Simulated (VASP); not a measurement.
# SnSe2 (R3m) in VASP: notebook, part 2 of 2

VASP 6.6.1. The steps go on from the part before.

### 3 Single point, r2SCAN

Contents of POSCAR:

```
SnSe2
1.0
    1.8950115899      1.0940854516      6.0269125514
   -1.8950115899      1.0940854516      6.0269125514
    0.0000000000     -2.1881709031      6.0269125514
Sn Se
1 2
Direct
   -0.0002292499     -0.0002292499     -0.0002292499
    0.4278746926      0.4278746926      0.4278746926
    0.2390212240      0.2390212240      0.2390212240
```

Contents of INCAR.step1:

```
SYSTEM = SnSe2
ALGO = Normal
EDIFF = 1E-4
ENCUT = 520
GGA = PE
ISMEAR = -1
LASPH = .TRUE.
LCHARG = .FALSE.
LREAL = .FALSE.
LWAVE = .TRUE.
NBANDS = 20
NELM = 60
PREC = Accurate
SIGMA = 0.02
```

Contents of INCAR.step2:

```
SYSTEM = SnSe2
ALGO = Normal
EDIFF = 1E-7
ENCUT = 520
ISIF = 2
ISMEAR = -1
ISTART = 1
LASPH = .TRUE.
LCHARG = .FALSE.
LMIXTAU = .TRUE.
LREAL = .FALSE.
LWAVE = .FALSE.
METAGGA = R2SCAN
NBANDS = 20
NELM = 60
PREC = Accurate
SIGMA = 0.02
```

Contents of KPOINTS:

```
k-points
0
G
  8 8 8
  0 0 0
```

Potentials or basis: VASP PAW PBE potentials, release 64 (Sn_d, Se).

Started as:

```sh
cat potpaw_PBE.64/Sn_d/POTCAR potpaw_PBE.64/Se/POTCAR > POTCAR
cp INCAR.step1 INCAR
mpirun -np 1 vasp_std > vasp.out
cp INCAR.step2 INCAR
mpirun -np 1 vasp_std > vasp.out
```

OUTCAR:

```text
SYSTEM = SnSe2
   EDIFF = 1E-7
   ENCUT = 520
   ISIF = 2
   ISMEAR = -1
   ISTART = 1
   LASPH = .TRUE.
   LREAL = .FALSE.
   METAGGA = R2SCAN
   NELM = 60
   PREC = Accurate

 ion  position               nearest neighbor table
   1  1.000  1.000  1.000-   3 2.77   3 2.77   3 2.77   2 2.78   2 2.78   2 2.78
   2  0.428  0.428  0.428-   1 2.78   1 2.78   1 2.78
   3  0.239  0.239  0.239-   1 2.77   1 2.77   1 2.77

  LATTYP: Found a trigonal (rhomboedric) cell.
 ALAT       =     6.4118458188
 COS(alpha) =     0.8253021359

  Lattice vectors:

 A1 = (   1.8950115899,   1.0940854516,   6.0269125514)
 A2 = (  -1.8950115899,   1.0940854516,   6.0269125514)
 A3 = (   0.0000000000,  -2.1881709031,   6.0269125514)

Analysis of symmetry for initial positions (statically):
=====================================================================
 Subroutine PRICEL returns:
 Original cell was already a primitive cell.

 Routine SETGRP: Setting up the symmetry group for a
 trigonal (rhombohedral) supercell.

 Subroutine GETGRP returns: Found  6 space group operations
 (whereof  6 operations were pure point group operations)
 out of a pool of 12 trial point group operations.

The static configuration has the point symmetry C_3v.

Analysis of symmetry for dynamics (positions and initial velocities):
=====================================================================
 Subroutine PRICEL returns:
 Original cell was already a primitive cell.

 Routine SETGRP: Setting up the symmetry group for a
 trigonal (rhombohedral) supercell.

 Subroutine GETGRP returns: Found  6 space group operations
 (whereof  6 operations were pure point group operations)
 out of a pool of 12 trial point group operations.

The dynamic configuration has the point symmetry C_3v.

 Subroutine INISYM returns: Found  6 space group operations
 (whereof  6 operations are pure point group operations),
 and found     1 'primitive' translations

[... 113 lines left out ...]
   IALGO  =     38    algorithm
   IMIX   =      4    mixing-type and parameters
     AMIX     =   0.40;   BMIX     =  1.00
     AMIX_MAG =   1.60;   BMIX_MAG =  1.00
  volume/ion in A,a.u.               =      24.99       168.65
  Fermi-wavevector in a.u.,A,eV,Ry     =   1.150172  2.173510 17.999094  1.322896
  Thomas-Fermi vector in A             =   2.286838
   LORBIT       =      0    0 simple, 1 ext, 2 COOP (PROOUT), +10 PAW based schemes
   METAGGA = R2SCAN    functional components
   LHFCALC =     F    Hartree Fock is set to
   AEXX    =    0.0000 exact exchange contribution
   IVDW    =     0    specifies the selected vdW correction
   LEPSILON=     F    determine dielectric tensor
   LRPA    =     F    only Hartree local field effects (RPA)
 non-spin polarized calculation
  energy-cutoff  :      520.00
  volume of cell :       74.97
 maximum number of plane-waves:      2031
   NGX = 23   NGY = 23   NGZ = 23

 number of electron      26.0000003 magnetization

 Free energy of the ion-electron system (eV)
  ---------------------------------------------------
  ext. energy  EPLUGINS =         0.00000000
  ---------------------------------------------------
  free energy    TOTEN  =       -53.79029710 eV

  energy without entropy =      -53.78945890  energy(sigma->0) =      -53.78987800

 E-fermi :   5.0549     XC(G=0): -10.3013

 val. band max:        5.0256701474   @ k =  -0.2500   0.1250   0.0000
 cond. band min:       5.0822590746   @ k =  -0.1250   0.1250   0.1250
 fundamental gap:      0.0565889272
 Fermi energy:         5.0549041099

 k-point     1 :       0.0000    0.0000    0.0000
  band No.  band energies     occupation
      1     -17.6494      2.00000
      2     -17.6494      2.00000
      3     -17.5751      2.00000
      4     -17.5751      2.00000
      5     -17.5680      2.00000
      6     -10.0332      2.00000
[... 541 lines left out ...]
     19      13.2566      0.00000
     20      13.9121      0.00000

 [... further k-points ...]

------------------------ aborting loop because EDIFF is reached ----------------------------------------

  FORCE on cell =-STRESS in cart. coord.  units (eV):
  Direction    XX          YY          ZZ          XY          YZ          ZX
  --------------------------------------------------------------------------------------
  -------------------------------------------------------------------------------------
  Total        0.4763377      0.4763377      0.4582201     -0.0000000      0.0000000      0.0000000
  in kB       10.1792616     10.1792616      9.7920918     -0.0000000      0.0000000      0.0000000
  external PRESSURE =      10.0502050 kB  Pullay stress =       0.0000000 kB

 VOLUME and BASIS-vectors are now :
 -----------------------------------------------------------------------------
  energy-cutoff  :      520.00
  volume of cell :       74.97
      direct lattice vectors                 reciprocal lattice vectors
     1.895011590  1.094085452  6.026912551     0.263850629  0.152334232  0.055307478
    -1.895011590  1.094085452  6.026912551    -0.263850629  0.152334232  0.055307478
     0.000000000 -2.188170903  6.026912551     0.000000000 -0.304668463  0.055307478

 POSITION                                       TOTAL-FORCE (eV/Angst)
 -----------------------------------------------------------------------------------
      0.00000      0.00000     18.07659         0.000000      0.000000      0.000861
      0.00000      0.00000      7.73629         0.000000     -0.000000     -0.023365
      0.00000      0.00000      4.32168         0.000000      0.000000      0.022504
 -----------------------------------------------------------------------------------
    total drift:                                0.000000     -0.000000      0.000916

  FREE ENERGIE OF THE ION-ELECTRON SYSTEM (eV)
  ---------------------------------------------------
  free  energy   TOTEN  =       -53.7902971018 eV

  energy  without entropy=      -53.7894589045  energy(sigma->0) =      -53.78987800
```

OSZICAR.step1:

```text
N       E                     dE             d eps       ncg     rms          rms(c)
DAV:   1     0.203483232667E+03    0.20348E+03   -0.12181E+04  2660   0.150E+03
DAV:   2     0.119959354956E+02   -0.19149E+03   -0.18477E+03  2692   0.388E+02
DAV:   3    -0.106098301491E+02   -0.22606E+02   -0.22101E+02  3212   0.113E+02
DAV:   4    -0.113991222201E+02   -0.78929E+00   -0.78593E+00  3096   0.216E+01
DAV:   5    -0.114177062838E+02   -0.18584E-01   -0.18582E-01  3536   0.362E+00    0.475E+00
DAV:   6    -0.111618058611E+02    0.25590E+00   -0.62056E-01  3704   0.711E+00    0.303E+00
DAV:   7    -0.111491787754E+02    0.12627E-01   -0.12420E-01  2952   0.186E+00    0.111E+00
DAV:   8    -0.111486435420E+02    0.53523E-03   -0.10934E-02  3252   0.850E-01    0.276E-01
DAV:   9    -0.111489205173E+02   -0.27698E-03   -0.20233E-03  2972   0.298E-01    0.817E-02
DAV:  10    -0.111489182589E+02    0.22584E-05   -0.18939E-04  2636   0.870E-02
   1 F= -.11148918E+02 E0= -.11148048E+02  d E =-.174073E-02
```

Run time: 14 min. Hardware: 1 thread of AMD EPYC 7R13 (Zen 3), shared host; peak memory 0.37 GiB.

What came out:

```
Free energy            : -53.7903 eV
Pressure               : 1.0 GPa
Largest force          : 0.023 eV/Å
Band gap on the k mesh : zero (bands 13 and 14 overlap by 0.36 eV)
```

Forces on the atoms (eV/Å):
```
Sn   0.000  0.000  0.001
Se   0.000  0.000 -0.023
Se   0.000  0.000  0.023
```

Levels at points of the mesh, in eV from the Fermi level:
```
           k point  band 11  band 12  band 13  band 14  band 15  band 16
(0.00, 0.00, 0.00)    -0.79    -0.79    -0.78    -0.24     4.08     4.08
(0.50, 0.00, 0.00)    -2.67    -1.72    -1.54     0.35     2.03     4.30
(0.50, 0.50, 0.00)    -3.13    -1.87    -0.84     0.67     2.72     4.13
(0.50, 0.50, 0.50)    -1.58    -0.33    -0.33     1.55     3.70     3.91
```

Caveat: semilocal functionals underestimate gaps, and a narrow one can read as zero; the PAW data sets were made with another functional, which shifts forces and pressure a little; spin-orbit coupling is left out, which moves the levels of the heavy elements.

The gap in the log of VASP goes by the Fermi energy; the results here count the filled bands.